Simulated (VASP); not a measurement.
# AlGaN2 (P-4m2) in VASP: a series of runs

AlGaN2 is run at these levels: LDA; tasks: single point.

Everything below comes from runs of VASP 6.6.1. Logs are shortened: lines on timing, memory, paths and dates and some standing lists are left out, and cuts for length are marked.

**1. The cell of the first run**

Symmetry: P-4m2, No. 115, tetragonal system. The conventional cell has a = 3.141 Å, b = 3.141 Å, c = 4.424 Å, α = 90.00°, β = 90.00°, γ = 90.00°. Within 2.6 Å of Al (site symmetry -4m2) lie 4 N at 1.94 Å. Within 2.5 Å of Ga (site symmetry -4m2) lie 4 N at 1.90 Å. N (site symmetry 2mm) has 2 Ga at 1.90 Å and 2 Al at 1.94 Å within 2.5 Å.

**2. Single point, LDA**

Contents of INCAR:

```
SYSTEM = AlGaN2
ALGO = Normal
EDIFF = 1E-6
ENCUT = 600
GGA = CA
GGA_COMPAT = .False.
ISIF = 2
ISMEAR = 0
LASPH = .True.
LCHARG = .False.
LREAL = .False.
LWAVE = .False.
NBANDS = 21
NELM = 120
PREC = Accurate
SIGMA = 0.05
```

Contents of KPOINTS:

```
k-points
0
Gamma
  8 8 6
  0 0 0
```

Contents of POSCAR:

```
AlGaN2
1.0
    3.1408770487      0.0000000000      0.0000000000
    0.0000000000      3.1408770487      0.0000000000
    0.0000000000      0.0000000000      4.4238379400
Al Ga N
1 1 2
Direct
    0.5000000000      0.5000000000      0.5000000000
    0.0000000000      0.0000000000      0.0000000000
    0.5000000000      0.0000000000      0.7586091357
    0.0000000000      0.5000000000      0.2413908643
```

Potentials or basis: VASP PAW LDA potentials, release 64 (Al, Ga_d, N).

Launch:

```bash
cat potpaw_LDA.64/Al/POTCAR potpaw_LDA.64/Ga_d/POTCAR potpaw_LDA.64/N/POTCAR > POTCAR
mpirun -np 1 vasp_std > vasp.out
```

OUTCAR:

```text
SYSTEM = AlGaN2
   EDIFF = 1E-6
   ENCUT = 600
   GGA = CA
   ISIF = 2
   ISMEAR = 0
   LASPH = .True.
   LREAL = .False.
   NELM = 120
   PREC = Accurate

 ion  position               nearest neighbor table
   1  0.500  0.500  0.500-   3 1.94   4 1.94   3 1.94   4 1.94   2 3.13   2 3.13   2 3.13   2 3.13
                             2 3.13   2 3.13   2 3.13   2 3.13
   2  0.000  0.000  0.000-   3 1.90   4 1.90   4 1.90   3 1.90   1 3.13   1 3.13   1 3.13   1 3.13
                             1 3.13   1 3.13   1 3.13   1 3.13
   3  0.500  0.000  0.759-   2 1.90   2 1.90   1 1.94   1 1.94
   4  0.000  0.500  0.241-   2 1.90   2 1.90   1 1.94   1 1.94

  LATTYP: Found a simple tetragonal cell.
 ALAT       =     3.1408770487
 C/A-ratio  =     1.4084721788

  Lattice vectors:

 A1 = (   3.1408770487,   0.0000000000,   0.0000000000)
 A2 = (   0.0000000000,   3.1408770487,   0.0000000000)
 A3 = (   0.0000000000,   0.0000000000,   4.4238379400)

Analysis of symmetry for initial positions (statically):
=====================================================================
 Subroutine PRICEL returns:
 Original cell was already a primitive cell.

 Routine SETGRP: Setting up the symmetry group for a
 simple tetragonal supercell.

 Subroutine GETGRP returns: Found  8 space group operations
 (whereof  8 operations were pure point group operations)
 out of a pool of 16 trial point group operations.

The static configuration has the point symmetry D_2d.

Analysis of symmetry for dynamics (positions and initial velocities):
=====================================================================
 Subroutine PRICEL returns:
 Original cell was already a primitive cell.

 Routine SETGRP: Setting up the symmetry group for a
 simple tetragonal supercell.

 Subroutine GETGRP returns: Found  8 space group operations
 (whereof  8 operations were pure point group operations)
 out of a pool of 16 trial point group operations.

The dynamic configuration has the point symmetry D_2d.

 Subroutine INISYM returns: Found  8 space group operations
 (whereof  8 operations are pure point group operations),
 and found     1 'primitive' translations

----------------------------------------------------------------------------------------

                                     Primitive cell

  volume of cell :      43.6416

  direct lattice vectors                    reciprocal lattice vectors
     3.140877049  0.000000000  0.000000000     0.318382409  0.000000000  0.000000000
     0.000000000  3.140877049  0.000000000     0.000000000  0.318382409  0.000000000
     0.000000000  0.000000000  4.423837940     0.000000000  0.000000000  0.226048064

  length of vectors
     3.140877049  3.140877049  4.423837940     0.318382409  0.318382409  0.226048064

  position of ions in fractional coordinates (direct lattice)
     0.500000000  0.500000000  0.500000000
     0.000000000  0.000000000  0.000000000
     0.500000000  0.000000000  0.758609136
     0.000000000  0.500000000  0.241390864

  ion indices of the primitive-cell ions
   primitive index   ion index
                 1           1
                 2           2
                 3           3
                 4           4

----------------------------------------------------------------------------------------

 KPOINTS: k-points

Automatic generation of k-mesh.
 Grid dimensions read from file:
 generate k-points for:    8    8    6

 Generating k-lattice:

  Cartesian coordinates                     Fractional coordinates (reciprocal lattice)
     0.039797801  0.000000000  0.000000000     0.125000000  0.000000000  0.000000000
     0.000000000  0.039797801  0.000000000     0.000000000  0.125000000  0.000000000
     0.000000000  0.000000000  0.037674677     0.000000000  0.000000000  0.166666667

  Length of vectors
     0.039797801  0.039797801  0.037674677

  Shift w.r.t. Gamma in fractional coordinates (k-lattice)
     0.000000000  0.000000000  0.000000000

 Subroutine IBZKPT returns following result:
 ===========================================

 Found     60 irreducible k-points:

 Following reciprocal coordinates:
            Coordinates               Weight
  0.000000  0.000000  0.000000      1.000000
  0.125000  0.000000  0.000000      4.000000
  0.250000  0.000000  0.000000      4.000000
  0.375000  0.000000  0.000000      4.000000
  0.500000  0.000000  0.000000      2.000000
  0.125000  0.125000  0.000000      4.000000
[... 16 lines left out ...]
  0.375000  0.125000  0.166667     16.000000
  0.500000  0.125000  0.166667      8.000000
 [... further k-points ...]
   k-points           NKPTS =     60   k-points in BZ     NKDIM =     60   number of bands    NBANDS=     21
   number of dos      NEDOS =    301   number of ions     NIONS =      4
   total plane-waves  NPLWV =  28224
   dimension x,y,z NGX =    28 NGY =   28 NGZ =   36
   dimension x,y,z NGXF=    56 NGYF=   56 NGZF=   72
   ions per type =               1   1   2
   NGX,Y,Z   is equivalent  to a cutoff of  14.82, 14.82, 13.53 a.u.
   NGXF,Y,Z  is equivalent  to a cutoff of  29.64, 29.64, 27.06 a.u.
 SYSTEM =  AlGaN2
   PREC   = accura    normal or accurate (medium, high low for compatibility)
   ISTART =      0    job   : 0-new  1-cont  2-samecut
   ICHARG =      2    charge: 1-file 2-atom 10-const
   ISPIN  =      1    spin polarized calculation?
   LNONCOLLINEAR =      F non collinear calculations
   LSORBIT =      F    spin-orbit coupling
   LASPH  =      T    aspherical Exc in radial PAW
   ENCUT  =  600.0 eV  44.10 Ry    6.64 a.u.   6.27  6.27  8.84*2*pi/ulx,y,z
   NELM   =    120;   NELMIN=  2; NELMDL= -5     # of ELM steps
   EDIFF  = 0.1E-05   stopping-criterion for ELM
   LREAL  =      F    real-space projection
   EDIFFG = 0.1E-04   stopping-criterion for IOM
   NSW    =      0    number of steps for IOM
   IBRION =     -1    ionic relax: 0-MD 1-quasi-New 2-CG
   NFREE  =      0    steps in history (QN), initial steepest desc. (CG)
   ISIF   =      2    stress and relaxation
   ISYM   =      2    0-nonsym 1-usesym 2-fastsym
   POTIM  = 0.5000    time-step for ionic-motion
   TEBEG  =    0.0;   TEEND  =   0.0 temperature during run
   PSTRESS=    0.0 pullay stress
   NELECT =      26.0000    total number of electrons
   NUPDOWN=      -1.0000    fix difference up-down
   EMIN   =  10.00;   EMAX   =-10.00  energy-range for DOS
   EFERMI =   0.00;   METHOD = LEGACY
   ISMEAR =     0;   SIGMA  =   0.05  broadening in eV -4-tet -1-fermi 0-gaus
   EFERMI_NEDOS =   21; number of points for ismear=-14 and -15
   IALGO  =     38    algorithm
   IMIX   =      4    mixing-type and parameters
     AMIX     =   0.40;   BMIX     =  1.00
     AMIX_MAG =   1.60;   BMIX_MAG =  1.00
  volume/ion in A,a.u.               =      10.91        73.63
  Fermi-wavevector in a.u.,A,eV,Ry     =   1.377523  2.603141 25.818009  1.897570
  Thomas-Fermi vector in A             =   2.502669
   LORBIT       =      0    0 simple, 1 ext, 2 COOP (PROOUT), +10 PAW based schemes
   GGA     = CA    functional components
   LHFCALC =     F    Hartree Fock is set to
   AEXX    =    0.0000 exact exchange contribution
   IVDW    =     0    specifies the selected vdW correction
   LEPSILON=     F    determine dielectric tensor
   LRPA    =     F    only Hartree local field effects (RPA)
 non-spin polarized calculation
 Gauss-broadening in eV      SIGMA  =   0.05
  energy-cutoff  :      600.00
  volume of cell :       43.64
 maximum number of plane-waves:      1482
 NGX is ok and might be reduce to    28

 number of electron      25.9999997 magnetization

 Free energy of the ion-electron system (eV)
  ---------------------------------------------------
  ext. energy  EPLUGINS =         0.00000000
  ---------------------------------------------------
  free energy    TOTEN  =       -30.13725276 eV

  energy without entropy =      -30.13725276  energy(sigma->0) =      -30.13725276

 E-fermi :   5.7570     XC(G=0): -11.7173

 val. band max:        5.4843371168   @ k =   0.0000   0.0000   0.0000
 cond. band min:       8.3573390685   @ k =   0.0000   0.0000   0.0000
 fundamental gap:      2.8730019517
 Fermi energy:         5.7569929366

 k-point     1 :       0.0000    0.0000    0.0000
  band No.  band energies     occupation
      1     -10.0060      2.00000
      2      -8.7070      2.00000
      3      -7.5626      2.00000
      4      -7.5626      2.00000
      5      -7.4987      2.00000
      6      -7.2833      2.00000
[... 13 lines left out ...]
     20      17.7254      0.00000
     21      20.0723      0.00000

 k-point     2 :       0.1250    0.0000    0.0000
  band No.  band energies     occupation
      1      -9.8718      2.00000
      2      -8.7012      2.00000
      3      -7.5597      2.00000
      4      -7.5587      2.00000
      5      -7.4801      2.00000
      6      -7.2959      2.00000
[... 13 lines left out ...]
     20      17.5652      0.00000
     21      19.6873      0.00000

 k-point     3 :       0.2500    0.0000    0.0000
  band No.  band energies     occupation
      1      -9.5191      2.00000
      2      -8.6987      2.00000
      3      -7.5527      2.00000
      4      -7.5136      2.00000
      5      -7.4052      2.00000
      6      -7.3262      2.00000
[... 13 lines left out ...]
     20      17.1601      0.00000
     21      18.8037      0.00000
[... 457 lines left out ...]
 k-point    23 :       0.3750    0.1250    0.1667
  band No.  band energies     occupation
      1      -9.0078      2.00000
      2      -8.7064      2.00000
      3      -7.5514      2.00000
      4      -7.4212      2.00000
      5      -7.3808      2.00000
      6      -7.0317      2.00000
[... 13 lines left out ...]
     20      17.3267      0.00000
     21      17.7210      0.00000

 k-point    24 :       0.5000    0.1250    0.1667
  band No.  band energies     occupation
      1      -8.8537      2.00000
      2      -8.7359      2.00000
      3      -7.5451      2.00000
      4      -7.4075      2.00000
      5      -7.3934      2.00000
      6      -6.6236      2.00000
[... 13 lines left out ...]
     20      17.4173      0.00000
     21      17.4894      0.00000

 [... further k-points ...]
[... 5 lines left out ...]
  --------------------------------------------------------------------------------------
  -------------------------------------------------------------------------------------
  Total       -0.7918179     -0.7918179     -0.9207523      0.0000000      0.0000000      0.0000000
  in kB      -29.0693150    -29.0693150    -33.8027720      0.0000000      0.0000000      0.0000000
  external PRESSURE =     -30.6471340 kB  Pullay stress =       0.0000000 kB

 VOLUME and BASIS-vectors are now :
 -----------------------------------------------------------------------------
  energy-cutoff  :      600.00
  volume of cell :       43.64
      direct lattice vectors                 reciprocal lattice vectors
     3.140877049  0.000000000  0.000000000     0.318382409  0.000000000  0.000000000
     0.000000000  3.140877049  0.000000000     0.000000000  0.318382409  0.000000000
     0.000000000  0.000000000  4.423837940     0.000000000  0.000000000  0.226048064

 POSITION                                       TOTAL-FORCE (eV/Angst)
 -----------------------------------------------------------------------------------
      1.57044      1.57044      2.21192        -0.000000     -0.000000      0.000000
      0.00000      0.00000      0.00000         0.000000      0.000000      0.000000
      1.57044      0.00000      3.35596         0.000000      0.000000     -2.025268
      0.00000      1.57044      1.06787        -0.000000      0.000000      2.025268
 -----------------------------------------------------------------------------------
    total drift:                               -0.000000     -0.000000      0.000000

  FREE ENERGIE OF THE ION-ELECTRON SYSTEM (eV)
  ---------------------------------------------------
  free  energy   TOTEN  =       -30.1372527649 eV

  energy  without entropy=      -30.1372527649  energy(sigma->0) =      -30.13725276
```

Run time: 36 s. Hardware: 1 thread of Intel Xeon 8481C, shared host; peak memory 0.2 GiB.

What came out:

```
Free energy            : -30.1373 eV
Pressure               : -3.1 GPa
Largest force          : 2.025 eV/Å
Band gap on the k mesh : 2.87 eV
```

Forces on the atoms (eV/Å):
```
Al   0.000  0.000  0.000
Ga   0.000  0.000  0.000
N    0.000  0.000 -2.025
N    0.000  0.000  2.025
```

Stress tensor (GPa, compression positive):
```
-2.91  0.00  0.00
 0.00 -2.91  0.00
 0.00  0.00 -3.38
```

Caveat: the cell stands under tension; forces of over 1 eV/Å act on the atoms, so gaps and moduli don't describe the material at rest. A k mesh can miss the band edges.

**3. Single point, LDA**

Contents of INCAR:

```
ALGO     = Normal         # electronic algorithm
EDIFF    = 1E-6           # SCF threshold, eV
ENCUT    = 600            # plane-wave cutoff, eV
GGA_COMPAT= F            
ISIF     = 2              # what is computed and relaxed
ISMEAR   = -4             # smearing method
LASPH    = T              # aspherical terms in the spheres
LCHARG   = T              # write CHGCAR
LELF     = T              # ELF
LREAL    = F              # projectors in reciprocal space
LVHAR    = T            
LWAVE    = F              # write WAVECAR
NBANDS   = 21             # bands
NELM     = 120            # most SCF steps
PREC     = Accurate       # precision mode
SIGMA    = 0.05           # smearing width, eV
```

Contents of KPOINTS:

```
k-points
0
Gamma
  8 8 6
```

Edit POSCAR of step 2 so:

```diff
@@ -10,3 +10,3 @@
     0.0000000000      0.0000000000      0.0000000000
-    0.5000000000      0.0000000000      0.7586091357
-    0.0000000000      0.5000000000      0.2413908643
+    0.5000000000      0.0000000000      0.7619998567
+    0.0000000000      0.5000000000      0.2380001433
```

Potentials or basis: VASP PAW LDA potentials, release 64 (Al, Ga_d, N).

Launch:

```bash
cat potpaw_LDA.64/Al/POTCAR potpaw_LDA.64/Ga_d/POTCAR potpaw_LDA.64/N/POTCAR > POTCAR
mpirun -np 1 vasp_std > vasp.out
```

It took 41 s on 1 thread of Intel Xeon (Emerald Rapids), shared host; peak memory 0.2 GiB.

It converged, with:

```
Free energy            : -30.0710 eV
Pressure               : -2.6 GPa
Largest force          : 2.392 eV/Å
Band gap on the k mesh : 2.84 eV
```

Forces on the atoms (eV/Å):
```
Al   0.000  0.000  0.000
Ga   0.000  0.000  0.000
N    0.000  0.000 -2.392
N    0.000  0.000  2.392
```

Stress tensor (GPa, compression positive):
```
-2.29  0.00  0.00
 0.00 -2.29  0.00
 0.00  0.00 -3.26
```

Levels at points of the mesh, in eV from the valence-band top:
| k point | band 10 | band 11 | band 12 | band 13 | band 14 | band 15 | band 16 | band 17 |
| --- | --- | --- | --- | --- | --- | --- | --- | --- |
| (0.00, 0.00, 0.00) | -2.45 | -0.02 | -0.02 | 0.00 | 2.84 | 3.11 | 7.32 | 11.04 |
| (0.50, 0.00, 0.00) | -3.12 | -2.76 | -0.96 | -0.82 | 7.17 | 7.18 | 7.43 | 8.14 |
| (0.50, 0.50, 0.00) | -2.53 | -2.44 | -2.44 | -2.22 | 3.17 | 3.17 | 6.72 | 8.12 |
| (0.00, 0.00, 0.50) | -1.80 | -1.80 | -0.90 | -0.90 | 5.05 | 5.22 | 8.09 | 8.85 |
| (0.50, 0.00, 0.50) | -0.92 | -0.85 | -0.80 | -0.63 | 5.20 | 6.36 | 8.81 | 9.01 |
| (0.50, 0.50, 0.50) | -3.95 | -3.43 | -3.38 | -3.38 | 5.92 | 5.92 | 9.82 | 10.11 |

Caveat: forces of over 1 eV/Å act on the atoms, so gaps and moduli don't describe the material at rest. A k mesh can miss the band edges.

**4. Single point, LDA**

Contents of INCAR:

```
SYSTEM = AlGaN2
PREC = Accurate ; ENCUT = 600
EDIFF = 1E-6 ; ISMEAR = -5
SIGMA = 0.05 ; LREAL = .False.
LASPH = .True. ; NELM = 120
ALGO = Normal ; ISIF = 2
LWAVE = .False. ; LCHARG = .True.
LELF = .True. ; LVHAR = .True.
NBANDS = 21 ; GGA_COMPAT = .False.
```

Contents of KPOINTS:

```
regular mesh
0
Gamma
  8 8 6
  0 0 0
```

Edit POSCAR of step 3 so:

```diff
@@ -10,3 +10,3 @@
     0.0000000000      0.0000000000      0.0000000000
-    0.5000000000      0.0000000000      0.7619998567
-    0.0000000000      0.5000000000      0.2380001433
+    0.5000000000      0.0000000000      0.7179204843
+    0.0000000000      0.5000000000      0.2820795157
```

Launch:

```bash
cat potpaw_LDA.64/Al/POTCAR potpaw_LDA.64/Ga_d/POTCAR potpaw_LDA.64/N/POTCAR > POTCAR
mpirun -np 1 vasp_std > vasp.out
```

Run time: 45 s. Hardware: 1 thread of Intel Xeon (Emerald Rapids), shared host; peak memory 0.2 GiB.

It converged, with:

| Item | Value |
| --- | --- |
| Free energy | -30.0801 eV |
| Pressure | -2.9 GPa |
| Largest force | 2.303 eV/Å |
| Band gap on the k mesh | 2.67 eV |

Forces in eV/Å, atoms in the order of the input:
```
Al   0.000  0.000  0.000
Ga   0.000  0.000  0.000
N    0.000  0.000  2.303
N    0.000  0.000 -2.303
```

Stress tensor (GPa, compression positive):
```
-1.43  0.00  0.00
 0.00 -1.43  0.00
 0.00  0.00 -5.76
```

Levels at points of the mesh, in eV from the valence-band top:
| k point | band 11 | band 12 | band 13 | band 14 | band 15 | band 16 |
| --- | --- | --- | --- | --- | --- | --- |
| (0.00, 0.00, 0.00) | -0.65 | 0.00 | 0.00 | 2.67 | 3.92 | 7.48 |
| (0.50, 0.00, 0.00) | -2.90 | -1.23 | -0.57 | 6.37 | 6.40 | 7.98 |
| (0.50, 0.50, 0.00) | -2.22 | -2.22 | -2.09 | 3.14 | 3.14 | 5.39 |
| (0.00, 0.00, 0.50) | -1.71 | -0.93 | -0.93 | 5.14 | 5.43 | 7.37 |
| (0.50, 0.00, 0.50) | -0.91 | -0.63 | -0.44 | 4.65 | 6.10 | 9.12 |
| (0.50, 0.50, 0.50) | -3.24 | -3.24 | -3.19 | 6.11 | 6.11 | 7.70 |

Caveat: forces of over 1 eV/Å act on the atoms, so gaps and moduli don't describe the material at rest. A k mesh can miss the band edges.

**5. Summary**

```csv
cell,smearing,gap on the mesh (eV),pressure (GPa),largest force (eV/Å)
"as given, atomic positions A",gaussian 0.05 eV,2.87,-3.1,2.03
"as given, atomic positions B",tetrahedron,2.84,-2.6,2.39
"as given, atomic positions C",tetrahedron,2.67,-2.9,2.30
```

Alike in all rows: task single point; level LDA; potentials or basis VASP PAW LDA potentials, release 64 (Al, Ga_d, N); no spin polarisation; k mesh 8 × 8 × 6; cutoff (eV) 600.

Caveats: forces of over 1 eV/Å act on the atoms, so gaps and moduli don't describe the material at rest; the cell stands under tension (at least some runs).

Absolute energies hang on the potentials; compare differences alone.
